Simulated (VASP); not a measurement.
Runs of VASP 6.6.1 on Au. The structure is that of space group Im-3m (No. 229), or close to it. The cells are those of the table. This isn't the form of Au at room conditions, which is fcc.

```csv
task,cell,gap on the mesh (eV),pressure (GPa)
relaxation of cell and atoms,"relaxed to 40 GPa from a = 2.870 Å, angles 109.5°, 1 atom",none,40.0
single point,"a = 2.689 Å, angles 109.5°, 1 atom",none,40.9
single point,"a = 2.644 Å, angles 109.5°, 1 atom",none,(a)
relaxation of cell and atoms,"relaxed to 60 GPa from a = 2.870 Å, angles 109.5°, 1 atom",none,59.7
```

Alike in all rows: level r2SCAN; potentials or basis VASP PAW PBE potentials, release 64 (Au); no spin polarisation; k mesh 9 × 9 × 9; cutoff (eV) 550; smearing fermi-dirac 0.1 eV.

Estimate the missing entries.

(a) 61.3.

Caveats: the PAW data sets were made with another functional, which shifts forces and pressure a little; spin-orbit coupling is left out, which moves the levels of the heavy elements; the cell is relaxed towards a set pressure, so the run minimises the enthalpy, not the energy (at least some runs); the cell stands under pressure (at least some runs).

A k mesh can miss the band edges, and the runs leave out spin-orbit coupling on Au.

A gap of «none» marks levels without a gap at the run's occupations.

Wall times: r2SCAN single point (2 runs), 33 to 49 s each; r2SCAN cell relaxation (2 runs), 2.6 to 2.7 min each. They ran on one MPI rank of Intel Xeon (Emerald Rapids) or Intel Xeon 8481C. Launch command: `mpirun -np 1 vasp_std > vasp.out`. The times give a sense of scale, and aren't a controlled comparison. The hosts were shared with other jobs.
